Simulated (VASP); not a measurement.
Write the native input for VASP 6.6.1 that does the following.

```
Task                   : single point
Functional             : PBE
Potentials or basis    : VASP PAW PBE potentials, release 64 (Zr_sv, Hf_pv, Te)
Cutoff                 : 520 eV
k mesh                 : 6 × 6 × 6
Occupations            : gaussian, width 0.1 eV
Spin                   : no spin polarisation
Dipole correction      : no
Further INCAR settings : ALGO = Normal; EDIFF = 1e-06; NBANDS = 57
```

The structure of Hf3ZrTe8 lies in POSCAR:

```
Hf3ZrTe8
1.0
    7.9490395466      0.0000000000      0.0000000000
   -3.9745197733      6.8840701831      0.0000000000
    0.0000000000      0.0000000000      7.1690622555
Zr Hf Te
1 3 8
Direct
    0.0000000000      0.0000000000      0.0000000000
    0.0000000000      0.5000000000      0.0000000000
    0.5000000000      0.0000000000      0.0000000000
    0.5000000000      0.5000000000      0.0000000000
    0.3354203683      0.1677101842      0.7514944923
    0.3333333333      0.6666666667      0.7526033429
    0.8322898158      0.1677101842      0.7514944923
    0.8322898158      0.6645796317      0.7514944923
    0.1677101842      0.3354203683      0.2485055077
    0.1677101842      0.8322898158      0.2485055077
    0.6666666667      0.3333333333      0.2473966571
    0.6645796317      0.8322898158      0.2485055077
```

These files were run (other wordings do the same):

INCAR

```
PREC = Accurate
ENCUT = 520
EDIFF = 1E-6
ISMEAR = 0
SIGMA = 0.1
LREAL = F
LASPH = T
NELM = 60
ALGO = Normal
ISIF = 2
LWAVE = F
LCHARG = F
GGA = PE
NBANDS = 57
```

KPOINTS

```
regular mesh
0
Gamma
  6 6 6
```

Potentials or basis: VASP PAW PBE potentials, release 64 (Zr_sv, Hf_pv, Te).

Run with:

```console
$ cat potpaw_PBE.64/Zr_sv/POTCAR potpaw_PBE.64/Hf_pv/POTCAR potpaw_PBE.64/Te/POTCAR > POTCAR
$ mpirun -np 1 vasp_std > vasp.out
```

It gave:

```json
{"Pressure": "-0.1 GPa", "Largest force": "0.021 eV/Å", "Band gap on the k mesh": "zero (bands 45 and 46 overlap by 0.16 eV)"}
```

Caveat: spin-orbit coupling is left out, which moves the levels of the heavy elements; this functional lacks dispersion, which binds layers or chains, so the pressure and a relaxed spacing across them are unreliable.

Wall time 14 min on 1 thread of Intel(R) Xeon(R) Platinum 8488C (Sapphire Rapids) (shared host), peak memory 0.86 GiB.
